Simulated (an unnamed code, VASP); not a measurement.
**TaN in VASP and in the unnamed code**

Contents of INCAR:

```
SYSTEM = TaN
PREC = Accurate
ENCUT = 700
EDIFF = 1E-6
ISMEAR = -1
SIGMA = 0.1
LREAL = .FALSE.
LASPH = .TRUE.
NELM = 120
ALGO = Normal
ISIF = 2
LWAVE = .FALSE.
LCHARG = .TRUE.
GGA = PS
LELF = .TRUE.
LVHAR = .TRUE.
NBANDS = 36
GGA_COMPAT = .FALSE.
```

File KPOINTS:

```
regular mesh
0
G
  5 5 8
  0 0 0
```

POSCAR

```
TaN
1.0
    5.2253784853      0.0000000000      0.0000000000
   -2.6126892427      4.5253105116      0.0000000000
    0.0000000000      0.0000000000      2.9272588394
Ta N
3 3
Direct
    0.0000000000      0.0000000000      0.0000000000
    0.3333333333      0.6666666667      0.5000000000
    0.6666666667      0.3333333333      0.5000000000
    0.5000000000      0.0000000000      0.0000000000
    0.5000000000      0.5000000000      0.0000000000
    0.0000000000      0.5000000000      0.0000000000
```

Input for the unnamed code:

```yaml
crystal:
  lattice:
    - [5.225378485326546, 0.0, 0.0]
    - [-2.612689242663273, 4.525310511629499, 0.0]
    - [0.0, 0.0, 2.9272588394008086]
  atoms:
    - { symbol: Ta, position: [0.0, 0.0, 0.0] }
    - { symbol: Ta, position: [0.3333333333333333, 0.6666666666666666, 0.5] }
    - { symbol: Ta, position: [0.6666666666666666, 0.3333333333333333, 0.5] }
    - { symbol: "N", position: [0.5, 0.0, 0.0] }
    - { symbol: "N", position: [0.5, 0.5, 0.0] }
    - { symbol: "N", position: [0.0, 0.5, 0.0] }
basis:
  ecutwfc: 500.0
kpoints:
  mp_grid:
    grid: [5, 5, 8]
hamiltonian:
  xc: pbesol
scf:
  occupations:
    method: fermi_dirac
output:
  stress: true
```

Alike in both runs: task single point; functional PBEsol; k mesh 5 × 5 × 8; no spin polarisation.

|  | VASP | unnamed code |
| --- | --- | --- |
| version | VASP 6.6.1 | unnamed code |
| potentials or method | VASP PAW PBE potentials, release 64 (Ta_sv_GW, N), cutoff 700 eV | plane waves, PAW |
| occupations | fermi-dirac, width 0.1 eV | fermi-dirac |
| valence electrons in the cell | 54 | 54 |

The unnamed code gave:

```
pressure (GPa)                                                : -5.3
traceless stress, the component that is largest in VASP (GPa) : -1.97
```

Task: Estimate VASP's values.

Result: Pressure (GPa): -5.3; traceless stress, the component that is largest in VASP (GPa): -1.86.

VASP's potentials were made for PBE, not for PBEsol.

Neither program's run includes spin-orbit coupling.
